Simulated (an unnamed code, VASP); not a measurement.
Hf4O3: VASP beside the unnamed code

INCAR

```
PREC = Accurate
ENCUT = 600
EDIFF = 1E-6
ISMEAR = 0
SIGMA = 0.1
LREAL = F
LASPH = T
NELM = 80
ALGO = Normal
ISIF = 3
LWAVE = F
LCHARG = F
GGA = PE
IBRION = 2
NSW = 100
EDIFFG = -0.01
```

KPOINTS

```
Automatic mesh
0
Gamma
  10 10 10
```

POSCAR

```
Hf4O3
1.0
   -2.2862699389      2.2862699389      4.4992744693
    2.2862699389     -2.2862699389      4.4992744693
    2.2862699389      2.2862699389     -4.4992744693
Hf O
4 3
Direct
    0.0000000000      0.5000000000      0.5000000000
    0.7373098732      0.7373098732      0.0000000000
    0.2626901268      0.2626901268      0.0000000000
    0.5000000000      0.0000000000      0.5000000000
    0.2500000000      0.7500000000      0.5000000000
    0.7500000000      0.2500000000      0.5000000000
    0.0000000000      0.0000000000      0.0000000000
```

Input for the unnamed code:

```yaml
crystal:
  lattice:
    - [-2.2862699389, 2.2862699389, 4.4992744693]
    - [2.2862699389, -2.2862699389, 4.4992744693]
    - [2.2862699389, 2.2862699389, -4.4992744693]
  atoms:
    - { symbol: Hf, position: [0.0, 0.5, 0.5] }
    - { symbol: Hf, position: [0.7373098732, 0.7373098732, 0.0] }
    - { symbol: Hf, position: [0.2626901268, 0.2626901268, 0.0] }
    - { symbol: Hf, position: [0.5, 0.0, 0.5] }
    - { symbol: O, position: [0.25, 0.75, 0.5] }
    - { symbol: O, position: [0.75, 0.25, 0.5] }
    - { symbol: O, position: [0.0, 0.0, 0.0] }
basis:
  ecutwfc: 420
kpoints:
  mp_grid: { grid: [10, 10, 10] }
hamiltonian:
  xc: pbe
scf:
  occupations: { method: gaussian, width: 0.1 }
output:
  forces: true
  stress: true
  eigenvalues: true
relax:
  adjacent_minimum: "off"
  f_tol: 0.01
  max_steps: 80
  cell: { stress_tol: 0.05 }
```

Change from the starting cell: species swapped into the Nb4N3 type (I4/mmm, No. 139).

Alike in both runs: task relaxation of cell and atoms; functional PBE; k mesh 10 × 10 × 10; occupations gaussian, width 0.1 eV; no spin polarisation.

```csv
,VASP,unnamed code
version,VASP 6.6.1,unnamed code
potentials or method,"VASP PAW PBE potentials, release 64 (Hf_pv, O)","scalar-relativistic, plane waves, PAW"
plane-wave cutoff (eV),600,420
valence electrons in the cell,58,122
```

```tsv
	VASP	unnamed code	unnamed code less VASP
gap on the k mesh at the Fermi level, each at its own relaxed structure (eV)	none	none	-
relaxed volume (Å³/atom)	13.25	13.42	+0.174
relaxed length of the cell vector where the two differ most in proportion (Å)	5.519	5.543	+0.0241
```

A gap of «none» marks a metal or a gap that the smearing closes. VASP's potentials hold 58 valence electrons a cell and the unnamed code's 122, so a difference there can come from the potentials and not from the codes.

Neither program's run includes spin-orbit coupling.

Time and hardware:

|  | VASP | unnamed code |
| --- | --- | --- |
| wall time | not given | 253 s |
| run on | 1 core | 1 thread |
| processor | Intel Xeon 6975P-C (Granite Rapids) | Arm Neoverse V2 |
| launch command | `mpirun -np 1 vasp_std > vasp.out` | `dft run input.yaml --threads 1 --pin off --max-ram 2560MiB --backend cpu --events-out ev --progress --plain --runs-dir out` |

Each run was timed once on a host shared with other jobs, which can slow it. The unnamed code's time covers its whole relaxation, of 5 steps. The unnamed code was a development build. These times show the scale of the cost.
